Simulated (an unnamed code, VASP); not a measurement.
**BaIrCl: VASP beside the unnamed code**

```
Ba Ir Cl
1.0
     4.63222    0.00000    0.00000
     0.00000    4.63222    0.00000
     0.00000    0.00000    7.56835
Ba Ir Cl
2 2 2
Direct
  0.00000 0.50000 0.27946
  0.50000 0.00000 0.72054
  0.00000 0.00000 0.00000
  0.50000 0.50000 0.00000
  0.00000 0.50000 0.66269
  0.50000 0.00000 0.33731
```

Alike in both runs: functional PBE; k mesh 6 × 6 × 4; occupations gaussian, width 0.0115 eV; no spin polarisation.

The unnamed code relaxed the structure, and its values are those at the end. VASP's run is a single point on that final structure, the one shown.

|  | VASP | unnamed code |
| --- | --- | --- |
| version | VASP 6.6.1 | unnamed code |
| potentials or method | VASP PAW PBE potentials, release 64 (Ba_sv, Ir_sv_GW, Cl) | PAW plane waves |
| plane-wave cutoff (eV) | 560 | 420 |
| valence electrons in the cell | 68 | 68 |

|  | VASP | unnamed code | unnamed code less VASP |
| --- | --- | --- | --- |
| pressure (GPa) | 0.5 | -0.3 | -0.77 |
| rms of the force components (eV/Å) | 0.054 | 0.000 | -0.0534 |

The unnamed code's warnings: stress scf threshold loose.

Spin-orbit coupling is off throughout.
